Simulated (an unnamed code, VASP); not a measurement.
## One calculation of GdY2O2, two programs

```
CELL_PARAMETERS angstrom
6.55707 0.00000 0.00000
-3.27854 5.67859 0.00000
0.00000 0.00000 4.17961
ATOMIC_POSITIONS crystal
Y 0.33333 0.66667 0.00000
Y 0.66667 0.33333 0.00000
Gd 0.00000 0.00000 0.00000
O 0.33333 0.66667 0.50000
O 0.66667 0.33333 0.50000
```

Alike in both runs: functional PBE; k mesh 6 × 6 × 10; occupations gaussian, width 0.1 eV; collinear spin.

The unnamed code relaxed the structure, and its values are those at the end. VASP's run is a single point on that final structure, the one shown.

|  | VASP | unnamed code |
| --- | --- | --- |
| version | VASP 6.6.1 | unnamed code |
| potentials or method | VASP PAW PBE potentials, release 64 (Y_sv, Gd, O) | scalar-relativistic, plane waves, PAW |
| plane-wave cutoff (eV) | 800 | 420 |
| valence electrons in the cell | 52 | 52 |

```csv
,VASP,unnamed code,unnamed code less VASP
gap on the k mesh at the Fermi level (eV),none,none,-
pressure (GPa),0.0,0.0,+0.05
net moment per atom (μB),1.50,1.50,0.000
size of the moment on the site where the two differ most (μB),6.83,7.18,+0.349
```

Site moments also hang on the region over which each program counts them. A gap of «none» marks a metal or a gap that the smearing closes. The unnamed code's warnings: given moment on shells.

Spin-orbit coupling is off throughout.

Cost of the runs:

|  | unnamed code | VASP |
| --- | --- | --- |
| wall time | 241 s | not given |
| run on | 1 thread | 4 cores (one MPI rank each) |
| processor | Intel Xeon at 2.7 GHz | Intel Xeon Platinum 8259CL (Skylake/Cascade Lake) |
| launch command | `dft run input.yaml --threads 1 --pin off --max-ram 2560MiB --backend cpu --events-out ev --progress --plain --runs-dir out` | `mpirun -np 4 vasp_std > vasp.out` |

Each time is that of a single run on a shared host, so it is rough. The unnamed code's time covers its whole relaxation, of 5 steps. The unnamed code was a development build.
